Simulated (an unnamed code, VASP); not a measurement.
## One calculation of MnPt2, two programs

Contents of INCAR:

```
  PREC = Accurate
  ENCUT = 520
  EDIFF = 1E-7
  ISMEAR = 0
  SIGMA = 0.1
  LREAL = F
  LASPH = T
  NELM = 150
  ALGO = Normal
  ISIF = 2
  LWAVE = F
  LCHARG = F
  ISPIN = 2
  MAGMOM = 4 0 0
  LORBIT = 11
  LMAXMIX = 4
  GGA = PE
  NBANDS = 28
```

KPOINTS

```
Automatic mesh
0
Gamma
  6 6 4
```

POSCAR

```
MnPt2
1.0
    3.7407762500      0.0000000000      0.0000000000
   -1.8703881300      3.2396072700      0.0000000000
    0.0000000000      0.0000000000      4.4928077700
Mn Pt
1 2
Direct
    0.3333333300      0.6666666700      0.0000000000
    0.3333333300      0.6666666700      0.5000000000
    0.6666666700      0.3333333300      0.5000000000
```

Input for the unnamed code:

```yaml
crystal:
  lattice:
    - [3.74077625, 0.0, 0.0]
    - [-1.87038813, 3.23960727, 0.0]
    - [0.0, 0.0, 4.49280777]
  atoms:
    - { symbol: Mn, position: [0.33333333, 0.66666667, 0.0], spin: 4.0 }
    - { symbol: Pt, position: [0.33333333, 0.66666667, 0.5] }
    - { symbol: Pt, position: [0.66666667, 0.33333333, 0.5] }
basis:
  ecutwfc: 420
kpoints:
  mp_grid: { grid: [6, 6, 4] }
hamiltonian:
  xc: pbe
scf:
  occupations: { method: gaussian, width: 0.1 }
  lower_state_search: "off"
output:
  forces: true
  stress: true
  eigenvalues: true
  populations: true
magnetization:
  spin_polarized: true
```

Alike in both runs: task single point; functional PBE; k mesh 6 × 6 × 4; occupations gaussian, width 0.1 eV; collinear spin.

```csv
,VASP,unnamed code
version,VASP 6.6.1,unnamed code
potentials or method,"VASP PAW PBE potentials, release 64 (Mn_pv, Pt)","scalar-relativistic, plane waves, PAW"
plane-wave cutoff (eV),520,420
valence electrons in the cell,33,51
```

|  | VASP | unnamed code | unnamed code less VASP |
| --- | --- | --- | --- |
| gap on the k mesh at the Fermi level (eV) | none | none | - |
| net moment per atom (μB) | 1.55 | 1.55 | 0.000 |
| size of the moment on the site where the two differ most (μB) | 4.10 | 3.82 | -0.284 |

Site moments also hang on the region over which each program counts them. A gap of «none» marks a metal or a gap that the smearing closes. VASP's potentials hold 33 valence electrons a cell and the unnamed code's 51, so a difference there can come from the potentials and not from the codes.

Neither program's run includes spin-orbit coupling.

How long it took:

- unnamed code: 8.2 s of wall time on 1 thread of an Intel Xeon Platinum 8488C (Sapphire Rapids), started by `dft run input.yaml --threads 1 --pin off --max-ram 2560MiB --backend cpu --events-out ev --progress --plain --runs-dir out`.

Each run was timed once on a shared host, so it is rough. A run may also have computed things that aren't shown. The unnamed code was a development build.
